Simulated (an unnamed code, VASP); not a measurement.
**One calculation of RbSrCl3, two programs**

```
CELL_PARAMETERS angstrom
5.69630 0.00000 0.00000
0.00000 5.69630 0.00000
0.00000 0.00000 5.69630
ATOMIC_POSITIONS crystal
Rb 0.50000 0.50000 0.50000
Sr 0.00000 0.00000 0.00000
Cl 0.50000 0.00000 0.00000
Cl 0.00000 0.50000 0.00000
Cl 0.00000 0.00000 0.50000
```

Alike in both runs: task single point; functional LDA; k mesh 4 × 4 × 4; occupations gaussian, width 0.1 eV; no spin polarisation.

```csv
,VASP,unnamed code
version,VASP 6.6.1,unnamed code
potentials or method,"VASP PAW LDA potentials, release 64 (Rb_sv, Sr_sv, Cl)","scalar-relativistic, plane waves, PAW"
plane-wave cutoff (eV),500,420
valence electrons in the cell,40,40
```

The unnamed code gave:

| Quantity | Value |
| --- | --- |
| gap on the k mesh at the Fermi level (eV) | 4.21 |
| least direct gap on the mesh (eV) | 4.44 |
| pressure (GPa) | -2.3 |

What did VASP give for the same quantities?

gap on the k mesh at the Fermi level (eV): 4.22; least direct gap on the mesh (eV): 4.44; pressure (GPa): -2.2.

LDA's correlation is that of Perdew and Zunger in VASP and of Perdew and Wang (1992) in the unnamed code.
